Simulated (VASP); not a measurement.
# Al (P6/mmm) in VASP: notebook

Al is run at these levels: revPBE; tasks: single point, relaxation of cell and atoms.

Program: VASP 6.6.1. These are calculated values, not measurements. Logs are shortened: lines on timing, memory, paths and dates and some standing lists are left out, and cuts for length are marked.

## 1. The cell of the first run

It takes space group P6/mmm (No. 191, hexagonal). Conventional cell: a = 4.605 Å, b = 4.605 Å, c = 2.850 Å, α = 90.00°, β = 90.00°, γ = 120.00°. Within 3.8 Å of Al (site symmetry 6/mmm) lie 14 Al at 2.85 to 3.02 Å. Within 3.5 Å of Al (site symmetry -6m2) lie 11 Al at 2.66 to 3.02 Å.

This isn't the form of Al at room conditions, which is fcc.

## 2. Single point, revPBE

Input file INCAR:

```
PREC = Accurate
ENCUT = 520
EDIFF = 1E-6
ISMEAR = -1
SIGMA = 0.1
LREAL = F
LASPH = T
NELM = 60
ALGO = Normal
ISIF = 2
LWAVE = F
LCHARG = T
GGA = RE
LELF = T
LVHAR = T
NBANDS = 12
```

Input file KPOINTS:

```
regular mesh
0
Gamma
  11 11 15
```

Input file POSCAR:

```
Al
1.0
    4.6050276972      0.0000000000      0.0000000000
   -2.3025138486      3.9880709709      0.0000000000
    0.0000000000      0.0000000000      2.8502826887
Al
3
Direct
    0.0000000000      0.0000000000      0.0000000000
    0.3333333333      0.6666666667      0.5000000000
    0.6666666667      0.3333333333      0.5000000000
```

Potentials or basis: VASP PAW PBE potentials, release 64 (Al).

The run is started by

```sh
> cat potpaw_PBE.64/Al/POTCAR > POTCAR
> mpirun -np 1 vasp_std > vasp.out
```

OUTCAR:

```text
PREC = Accurate
   ENCUT = 520
   EDIFF = 1E-6
   ISMEAR = -1
   LREAL = F
   LASPH = T
   NELM = 60
   ISIF = 2
   GGA = RE

 ion  position               nearest neighbor table
   1  0.000  0.000  0.000-   2 3.02   3 3.02   2 3.02   3 3.02   2 3.02   2 3.02   3 3.02   3 3.02
                             3 3.02   3 3.02   2 3.02   2 3.02
   2  0.333  0.667  0.500-   3 2.66   3 2.66   3 2.66   1 3.02   1 3.02   1 3.02   1 3.02   1 3.02
                             1 3.02
   3  0.667  0.333  0.500-   2 2.66   2 2.66   2 2.66   1 3.02   1 3.02   1 3.02   1 3.02   1 3.02
                             1 3.02

  LATTYP: Found a hexagonal cell.
 ALAT       =     4.6050276972
 C/A-ratio  =     0.6189501727

  Lattice vectors:

 A1 = (   4.6050276972,   0.0000000000,   0.0000000000)
 A2 = (  -2.3025138486,   3.9880709709,   0.0000000000)
 A3 = (   0.0000000000,   0.0000000000,   2.8502826887)

Analysis of symmetry for initial positions (statically):
=====================================================================
 Subroutine PRICEL returns:
 Original cell was already a primitive cell.

 Routine SETGRP: Setting up the symmetry group for a
 hexagonal supercell.

 Subroutine GETGRP returns: Found 24 space group operations
 (whereof 24 operations were pure point group operations)
 out of a pool of 24 trial point group operations.

The static configuration has the point symmetry D_6h.

Analysis of symmetry for dynamics (positions and initial velocities):
=====================================================================
 Subroutine PRICEL returns:
 Original cell was already a primitive cell.

 Routine SETGRP: Setting up the symmetry group for a
 hexagonal supercell.

 Subroutine GETGRP returns: Found 24 space group operations
 (whereof 24 operations were pure point group operations)
 out of a pool of 24 trial point group operations.

The dynamic configuration has the point symmetry D_6h.

 Subroutine INISYM returns: Found 24 space group operations
 (whereof 24 operations are pure point group operations),
 and found     1 'primitive' translations

----------------------------------------------------------------------------------------

                                     Primitive cell

  volume of cell :      52.3459

  direct lattice vectors                    reciprocal lattice vectors
     4.605027697  0.000000000  0.000000000     0.217153960  0.125373897  0.000000000
    -2.302513849  3.988070971  0.000000000     0.000000000  0.250747794  0.000000000
     0.000000000  0.000000000  2.850282689     0.000000000  0.000000000  0.350842393
[... 98 lines left out ...]
   NUPDOWN=      -1.0000    fix difference up-down
   EMIN   =  10.00;   EMAX   =-10.00  energy-range for DOS
   EFERMI =   0.00;   METHOD = LEGACY
   ISMEAR =    -1;   SIGMA  =   0.10  broadening in eV -4-tet -1-fermi 0-gaus
   EFERMI_NEDOS =   21; number of points for ismear=-14 and -15
   IALGO  =     38    algorithm
   IMIX   =      4    mixing-type and parameters
     AMIX     =   0.40;   BMIX     =  1.00
     AMIX_MAG =   1.60;   BMIX_MAG =  1.00
  volume/ion in A,a.u.               =      17.45       117.75
  Fermi-wavevector in a.u.,A,eV,Ry     =   0.910321  1.720258 11.274939  0.828685
  Thomas-Fermi vector in A             =   2.034470
   LORBIT       =      0    0 simple, 1 ext, 2 COOP (PROOUT), +10 PAW based schemes
   GGA     = RE    functional components
   LHFCALC =     F    Hartree Fock is set to
   AEXX    =    0.0000 exact exchange contribution
   IVDW    =     0    specifies the selected vdW correction
   LEPSILON=     F    determine dielectric tensor
   LRPA    =     F    only Hartree local field effects (RPA)
 non-spin polarized calculation
  energy-cutoff  :      520.00
  volume of cell :       52.35
 maximum number of plane-waves:      1432
 NGX is ok and might be reduce to    36
   NGX = 17   NGY = 17   NGZ = 11

 number of electron       9.0000000 magnetization

 Free energy of the ion-electron system (eV)
  ---------------------------------------------------
  ext. energy  EPLUGINS =         0.00000000
  ---------------------------------------------------
  free energy    TOTEN  =       -10.34340334 eV

  energy without entropy =      -10.30157787  energy(sigma->0) =      -10.32249061

 E-fermi :   7.4680     XC(G=0):  -9.9531

 val. band max:        7.4606119490   @ k =   0.3636   0.0909   0.4667
 cond. band min:       7.4805702161   @ k =   0.1818  -0.0000   0.0667
 fundamental gap:      0.0199582672
 Fermi energy:         7.4679624685

 k-point     1 :       0.0000    0.0000    0.0000
  band No.  band energies     occupation
      1      -3.2620      2.00000
      2       5.4920      2.00000
      3       5.4920      2.00000
      4       5.5930      2.00000
      5       5.5930      2.00000
      6       6.2758      1.99999
      7       6.3894      1.99996
      8      13.6447      0.00000
      9      14.6174      0.00000
     10      20.8491      0.00000
     11      21.1101      0.00000
     12      21.1244      0.00000
[... 331 lines left out ...]
 k-point    24 :       0.1818    0.0909    0.0667
  band No.  band energies     occupation
      1      -2.6435      2.00000
      2       2.3288      2.00000
      3       3.1348      2.00000
      4       5.5892      2.00000
      5       7.1613      1.91103
      6       9.5764      0.00000
      7      10.3306      0.00000
      8      12.4214      0.00000
      9      16.1581      0.00000
     10      16.9068      0.00000
     11      17.1464      0.00000
     12      17.6395      0.00000

 [... further k-points ...]

------------------------ aborting loop because EDIFF is reached ----------------------------------------

  FORCE on cell =-STRESS in cart. coord.  units (eV):
  Direction    XX          YY          ZZ          XY          YZ          ZX
  --------------------------------------------------------------------------------------
  -------------------------------------------------------------------------------------
  Total        0.0631121      0.0631121     -0.3159948      0.0000000     -0.0000000      0.0000000
  in kB        1.9317024      1.9317024     -9.6718045      0.0000000     -0.0000000      0.0000000
  external PRESSURE =      -1.9361332 kB  Pullay stress =       0.0000000 kB

 VOLUME and BASIS-vectors are now :
 -----------------------------------------------------------------------------
  energy-cutoff  :      520.00
  volume of cell :       52.35
      direct lattice vectors                 reciprocal lattice vectors
     4.605027697  0.000000000  0.000000000     0.217153960  0.125373897  0.000000000
    -2.302513849  3.988070971  0.000000000     0.000000000  0.250747794  0.000000000
     0.000000000  0.000000000  2.850282689     0.000000000  0.000000000  0.350842393

 POSITION                                       TOTAL-FORCE (eV/Angst)
 -----------------------------------------------------------------------------------
      0.00000      0.00000      0.00000         0.000000     -0.000000      0.000000
     -0.00000      2.65871      1.42514         0.000000     -0.000000      0.000000
      2.30251      1.32936      1.42514        -0.000000      0.000000     -0.000000
 -----------------------------------------------------------------------------------
    total drift:                               -0.000000     -0.000000     -0.000000

  FREE ENERGIE OF THE ION-ELECTRON SYSTEM (eV)
  ---------------------------------------------------
  free  energy   TOTEN  =       -10.3434033424 eV

  energy  without entropy=      -10.3015778727  energy(sigma->0) =      -10.32249061
```

OSZICAR:

```text
N       E                     dE             d eps       ncg     rms          rms(c)
DAV:   1     0.341666829786E+01    0.34167E+01   -0.29288E+03  3072   0.523E+02
DAV:   2    -0.100219552395E+02   -0.13439E+02   -0.12841E+02  3868   0.749E+01
DAV:   3    -0.104155733974E+02   -0.39362E+00   -0.38883E+00  4024   0.102E+01
DAV:   4    -0.104182189653E+02   -0.26456E-02   -0.26451E-02  3512   0.104E+00
DAV:   5    -0.104182483848E+02   -0.29419E-04   -0.29419E-04  3920   0.112E-01    0.281E+00
DAV:   6    -0.103731205568E+02    0.45128E-01   -0.15227E-02  3628   0.560E-01    0.164E+00
DAV:   7    -0.103439239720E+02    0.29197E-01   -0.23107E-02  3676   0.756E-01    0.221E-01
DAV:   8    -0.103434757756E+02    0.44820E-03   -0.12210E-03  3668   0.161E-01    0.130E-01
DAV:   9    -0.103434024067E+02    0.73369E-04   -0.74652E-05  3744   0.465E-02    0.526E-02
DAV:  10    -0.103434033424E+02   -0.93570E-06   -0.69851E-06  3764   0.119E-02
   1 F= -.10343403E+02 E0= -.10322491E+02  d E =-.418255E-01
```

stdout:

```text
POSCAR found type information on POSCAR Al
 POSCAR found :  1 types and       3 ions
 scaLAPACK will be used
 -----------------------------------------------------------------------------
|                                                                             |
|                                                                             |
|     You enforced a specific xc type in the INCAR file but a different       |
|     I HOPE YOU KNOW WHAT YOU ARE DOING!                                     |
|                                                                             |
 -----------------------------------------------------------------------------

 LDA part: xc-table for (Slater+PW92), standard interpolation
 POSCAR, INCAR and KPOINTS ok, starting setup
 FFT: planning ... GRIDC
 FFT: planning ... GRID_SOFT
 FFT: planning ... GRID
 WAVECAR not read
 entering main loop
```

Run time: 76 s. Hardware: 1 thread of Intel Xeon 8259CL, shared host; peak memory 0.21 GiB.

Results:

* Free energy: -10.3434 eV
* Pressure: -0.2 GPa
* Band gap on the k mesh: zero (an odd number of electrons rules out a gap without spin polarisation)

Stress tensor (GPa, compression positive):
```
 0.19  0.00  0.00
 0.00  0.19  0.00
 0.00  0.00 -0.97
```

Caveat: the PAW data sets were made with another functional, which shifts forces and pressure a little.

## 3. Relaxation of cell and atoms, revPBE

This run uses another cell than the first one, of 16.60 Å³/atom.

Input file INCAR:

```
  ALGO = Normal
  EDIFF = 1E-6
  EDIFFG = -0.01
  ENCUT = 600
  GGA = RE
  IBRION = 2
  ISIF = 3
  ISMEAR = -1
  LASPH = True
  LCHARG = False
  LREAL = False
  LWAVE = False
  NELM = 60
  NSW = 80
  PREC = Accurate
  SIGMA = 0.1
```

Input file KPOINTS:

```
k-points
0
Gamma
  8 8 11
```

Input file POSCAR:

```
Al
1.0
    4.5439481664      0.0000000000      0.0000000000
   -2.2719740832      3.9351745456      0.0000000000
    0.0000000000      0.0000000000      2.7854402260
Al
3
Direct
    0.0000000000      0.0000000000      0.0000000000
    0.3333333333      0.6666666667      0.5000000000
    0.6666666667      0.3333333333      0.5000000000
```

Potentials or basis: VASP PAW PBE potentials, release 64 (Al).

The run is started by

```sh
> cat potpaw_PBE.64/Al/POTCAR > POTCAR
> mpirun -np 1 vasp_std > vasp.out
```

OUTCAR:

```text
EDIFF = 1E-6
   EDIFFG = -0.01
   ENCUT = 600
   GGA = RE
   IBRION = 2
   ISIF = 3
   ISMEAR = -1
   LASPH = True
   LREAL = False
   NELM = 60
   NSW = 80
   PREC = Accurate

 ion  position               nearest neighbor table
   1  0.000  0.000  0.000-   2 2.97   3 2.97   2 2.97   3 2.97   3 2.97   3 2.97   2 2.97   2 2.97
                             3 2.97   3 2.97   2 2.97   2 2.97
   2  0.333  0.667  0.500-   3 2.62   3 2.62   3 2.62   1 2.97   1 2.97   1 2.97   1 2.97   1 2.97
                             1 2.97
   3  0.667  0.333  0.500-   2 2.62   2 2.62   2 2.62   1 2.97   1 2.97   1 2.97   1 2.97   1 2.97
                             1 2.97

  LATTYP: Found a hexagonal cell.
 ALAT       =     4.5439481664
 C/A-ratio  =     0.6130000000

  Lattice vectors:

 A1 = (   4.5439481664,   0.0000000000,   0.0000000000)
 A2 = (  -2.2719740832,   3.9351745456,   0.0000000000)
 A3 = (   0.0000000000,   0.0000000000,   2.7854402260)

Analysis of symmetry for initial positions (statically):
=====================================================================
 Subroutine PRICEL returns:
 Original cell was already a primitive cell.

 Routine SETGRP: Setting up the symmetry group for a
 hexagonal supercell.

 Subroutine GETGRP returns: Found 24 space group operations
 (whereof 24 operations were pure point group operations)
 out of a pool of 24 trial point group operations.

The static configuration has the point symmetry D_6h.

Analysis of symmetry for dynamics (positions and initial velocities):
[... 152 lines left out ...]

 number of electron       9.0000000 magnetization

 Free energy of the ion-electron system (eV)
  ---------------------------------------------------
  ext. energy  EPLUGINS =         0.00000000
  ---------------------------------------------------
  free energy    TOTEN  =       -10.30178210 eV

  energy without entropy =      -10.25280406  energy(sigma->0) =      -10.27729308

 E-fermi :   8.0238     XC(G=0): -10.1315

 val. band max:        8.0022219327   @ k =   0.3750   0.0000   0.2727
 cond. band min:       8.0268328468   @ k =   0.5000   0.0000   0.4545
 fundamental gap:      0.0246109141
 Fermi energy:         8.0237702271

 k-point     1 :       0.0000    0.0000    0.0000
  band No.  band energies     occupation
      1      -3.0913      2.00000
      2       5.8473      2.00000
      3       5.8473      2.00000
      4       5.9379      2.00000
      5       5.9379      2.00000
      6       6.7955      1.99999
      7       6.9105      1.99997
      8      14.6522      0.00000
[... 437 lines left out ...]
--------------------------------------- Ionic step        6  -------------------------------------------

 number of electron       9.0000000 magnetization

 Free energy of the ion-electron system (eV)
  ---------------------------------------------------
  ext. energy  EPLUGINS =         0.00000000
  ---------------------------------------------------
  free energy    TOTEN  =       -10.32791057 eV

  energy without entropy =      -10.27811725  energy(sigma->0) =      -10.30301391

 E-fermi :   7.5063     XC(G=0):  -9.9553

 val. band max:        7.5052271888   @ k =   0.1250   0.0000   0.0909
 cond. band min:       7.5118510291   @ k =   0.2500   0.1250   0.4545
 fundamental gap:      0.0066238403
 Fermi energy:         7.5062703311

 k-point     1 :       0.0000    0.0000    0.0000
  band No.  band energies     occupation
      1      -3.2599      2.00000
      2       5.5011      2.00000
      3       5.5011      2.00000
      4       5.6033      2.00000
      5       5.6033      2.00000
      6       6.2938      1.99999
      7       6.4066      1.99997
      8      13.6280      0.00000
[... 283 lines left out ...]
  FREE ENERGIE OF THE ION-ELECTRON SYSTEM (eV)
  ---------------------------------------------------
  free  energy   TOTEN  =       -10.3279105658 eV

  energy  without entropy=      -10.2781172536  energy(sigma->0) =      -10.30301391

 reached required accuracy - stopping structural energy minimisation
```

OSZICAR:

```text
N       E                     dE             d eps       ncg     rms          rms(c)
DAV:   1     0.644495451183E+01    0.64450E+01   -0.33987E+03   960   0.899E+02
DAV:   2    -0.101030276677E+02   -0.16548E+02   -0.16078E+02  1304   0.802E+01
DAV:   3    -0.103778003481E+02   -0.27477E+00   -0.24795E+00  1320   0.109E+01
[... 33 lines left out ...]
       N       E                     dE             d eps       ncg     rms          rms(c)
DAV:   1    -0.103281430851E+02   -0.46140E-03   -0.15609E-02  1280   0.756E-01    0.793E-02
DAV:   2    -0.103279859340E+02    0.15715E-03   -0.21590E-04  1096   0.113E-01    0.462E-02
DAV:   3    -0.103279107352E+02    0.75199E-04   -0.17736E-04  1240   0.676E-02    0.580E-03
DAV:   4    -0.103279105658E+02    0.16935E-06   -0.53627E-06  1032   0.186E-02
   6 F= -.10327911E+02 E0= -.10303014E+02  d E =-.464237E-03
```

Wall time 78 s (1 thread of Intel Xeon 8259CL, shared host); peak memory 0.18 GiB.

What came out:

- Free energy: -10.3279 eV
- Relaxed volume: 17.44 Å³/atom
- Relaxed cell: a = 4.602 Å, b = 4.602 Å, c = 2.852 Å, α = 90.00°, β = 90.00°, γ = 120.00°
- Space group after relaxing (to 0.1 Å): P6/mmm (No. 191)
- Energy gained by relaxing: 8.7 meV/atom
- Ionic steps: 6
- Pressure after relaxing: -0.1 GPa
- Band gap on the k mesh: zero (an odd number of electrons rules out a gap without spin polarisation)

The path:
```tsv
step	energy change (eV)	largest force (eV/Å)	pressure (GPa)	volume (Å³)
1	0.0000	0.0000	3.52	49.81
2	-0.0255	0.0000	-0.30	52.48
3	-0.0257	0.0000	-0.01	52.25
4	-0.0257	0.0000	-0.06	52.30
5	-0.0259	0.0000	-0.07	52.30
6	-0.0261	0.0000	-0.06	52.31
```

Final structure:
```yaml
crystal:
  lattice:
    - [4.60238, 0.00000, 0.00000]
    - [-2.30119, 3.98578, 0.00000]
    - [0.00000, 0.00000, 2.85173]
  atoms:
    - { symbol: Al, position: [0.00000, 0.00000, 0.00000] }
    - { symbol: Al, position: [0.33333, 0.66667, 0.50000] }
    - { symbol: Al, position: [0.66667, 0.33333, 0.50000] }
```

Caveat: the PAW data sets were made with another functional, which shifts forces and pressure a little.
